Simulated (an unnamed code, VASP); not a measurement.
**Be3ZnTe4: VASP beside the unnamed code**

The input INCAR:

```
  PREC = Accurate
  ENCUT = 600
  EDIFF = 1E-6
  ISMEAR = 0
  SIGMA = 0.1
  LREAL = False
  LASPH = True
  NELM = 60
  ALGO = Normal
  ISIF = 3
  LWAVE = False
  LCHARG = False
  GGA = PE
  IBRION = 2
  NSW = 80
  EDIFFG = -0.025
```

The input KPOINTS:

```
regular mesh
0
Gamma
  4 4 1
```

File POSCAR:

```
Be3ZnTe4
1.0
    4.0671326368     -0.0275076851      0.0419275416
   -0.0275076851      4.1436706150     -0.0517496397
    0.1196426432     -0.1476705632     11.5280112685
Be Zn Te
3 1 4
Direct
   -0.0056663706      0.0056084280     -0.0022283394
    0.5249381787      0.5314466433      0.2286729624
    0.5037930579      0.5225853168      0.7578370463
   -0.0713373693     -0.0327113701      0.5118163320
    0.4900213317     -0.0220712439      0.1176218273
    0.0067617364      0.4647334891      0.3532727578
    0.5180264846     -0.0057570482      0.6374532112
    0.0334629507      0.5361657850      0.8955542024
```

Input for the unnamed code:

```yaml
crystal:
  lattice:
    - [4.0671326368, -0.0275076851, 0.0419275416]
    - [-0.0275076851, 4.143670615, -0.0517496397]
    - [0.1196426432, -0.1476705632, 11.5280112685]
  atoms:
    - { symbol: Be, position: [-0.0056663706, 0.005608428, -0.0022283394] }
    - { symbol: Be, position: [0.5249381787, 0.5314466433, 0.2286729624] }
    - { symbol: Be, position: [0.5037930579, 0.5225853168, 0.7578370463] }
    - { symbol: Zn, position: [-0.0713373693, -0.0327113701, 0.511816332] }
    - { symbol: Te, position: [0.4900213317, -0.0220712439, 0.1176218273] }
    - { symbol: Te, position: [0.0067617364, 0.4647334891, 0.3532727578] }
    - { symbol: Te, position: [0.5180264846, -0.0057570482, 0.6374532112] }
    - { symbol: Te, position: [0.0334629507, 0.536165785, 0.8955542024] }
basis:
  ecutwfc: 420
kpoints:
  mp_grid: { grid: [4, 4, 1] }
hamiltonian:
  xc: pbe
scf:
  occupations: { method: gaussian, width: 0.1 }
  lower_state_search: "off"
output:
  forces: true
  stress: true
  eigenvalues: true
relax:
  adjacent_minimum: "off"
  f_tol: 0.025
  max_steps: 60
  cell: { stress_tol: 0.25 }
```

Change from the starting cell: cell x1, atoms moved at random (sigma 0.15 Å) and cell strained at random (1.5 %), then relaxed without symmetry.

Alike in both runs: task relaxation of cell and atoms; functional PBE; k mesh 4 × 4 × 1; occupations gaussian, width 0.1 eV; no spin polarisation.

|  | VASP | unnamed code |
| --- | --- | --- |
| version | VASP 6.6.1 | unnamed code |
| potentials or method | VASP PAW PBE potentials, release 64 (Be, Zn, Te) | scalar-relativistic, plane waves, PAW |
| plane-wave cutoff (eV) | 600 | 420 |
| valence electrons in the cell | 42 | 82 |

|  | VASP | unnamed code | unnamed code less VASP |
| --- | --- | --- | --- |
| gap on the k mesh at the Fermi level, each at its own relaxed structure (eV) | 1.93 | 1.95 | +0.011 |
| relaxed volume (Å³/atom) | 24.41 | 24.38 | -0.037 |
| relaxed length of the cell vector where the two differ most in proportion (Å) | 4.108 | 4.106 | -0.0026 |

VASP's potentials hold 42 valence electrons a cell and the unnamed code's 82, so a difference there can come from the potentials and not from the codes.

The k mesh is coarse, so the values compare programs but aren't converged. Neither program's run includes spin-orbit coupling.

How long it took:

- unnamed code: 7.6 s of wall time on 4 threads of an Intel Xeon 6975P-C (Granite Rapids), started by `dft run input.yaml --threads 4 --pin off --max-ram 8192MiB --backend cpu --events-out ev --progress --plain --runs-dir out`.

Each run was timed once on a host shared with other jobs, which can slow it. The unnamed code's time covers its whole relaxation, of 6 steps. The unnamed code was a development build.
